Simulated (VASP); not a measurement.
Li: relaxation of cell and atoms with PBEsol

The system is Li.

```
Li
1.0
     3.51000    0.00000    0.00000
     0.00000    3.51000    0.00000
     0.00000    0.00000    3.51000
Li
2
Direct
  0.00000 0.00000 0.00000
  0.50000 0.50000 0.50000
```

```
Program                : VASP 6.6.1
Task                   : relaxation of cell and atoms
Functional             : PBEsol
Potentials or basis    : VASP PAW PBE potentials, release 64 (Li_sv)
Cutoff                 : 750 eV
k mesh                 : 6 × 6 × 6
Occupations            : fermi-dirac, width 0.05 eV
Spin                   : no spin polarisation
Dipole correction      : no
Further INCAR settings : ALGO = Normal; EDIFF = 1e-07; IBRION = 2; EDIFFG = -0.03; NSW = 80; ISIF = 3
```

| Item | Value |
| --- | --- |
| Relaxed volume | 20.25 Å³/atom |
| Relaxed cell | a = 3.434 Å, b = 3.434 Å, c = 3.434 Å, α = 90.00°, β = 90.00°, γ = 90.00° |
| Space group after relaxing (to 0.1 Å) | Im-3m (No. 229) |
| Energy gained by relaxing | 4.7 meV/atom |
| Ionic steps | 3 |
| Pressure after relaxing | -0.1 GPa |
| Band gap on the k mesh | zero (bands 3 and 4 overlap by 4.54 eV) |

The path:
| step | energy change (eV) | largest force (eV/Å) | pressure (GPa) | volume (Å³) |
| --- | --- | --- | --- | --- |
| 1 | 0.0000 | 0.0000 | -0.94 | 43.24 |
| 2 | -0.0041 | 0.0000 | -0.73 | 42.45 |
| 3 | -0.0094 | 0.0000 | -0.11 | 40.49 |

Final structure:
```xyz
2
Lattice="3.4340 0.0000 0.0000 0.0000 3.4340 0.0000 0.0000 0.0000 3.4340" Properties=species:S:1:pos:R:3 pbc="T T T"
Li    0.0000    0.0000    0.0000
Li    1.7170    1.7170    1.7170
```

Levels at points of the mesh, in eV from the Fermi level:
```
           k point  band 1  band 2  band 3  band 4  band 5  band 6  band 7
(0.00, 0.00, 0.00)  -45.88  -45.85   -3.55    5.55    5.55    5.55    7.79
(0.50, 0.00, 0.00)  -45.86  -45.86   -1.13   -1.13    8.57    8.57    8.57
(0.50, 0.50, 0.00)  -45.86  -45.86    0.26    0.26    3.28    3.28   10.41
(0.50, 0.50, 0.50)  -45.86  -45.86    3.40    3.40    3.40    3.40    3.40
```

Run time: 8.8 s on 1 thread of Intel Xeon 8481C, on a shared host, peak memory 0.17 GiB.

Caveat: the PAW data sets were made with another functional, which shifts forces and pressure a little.
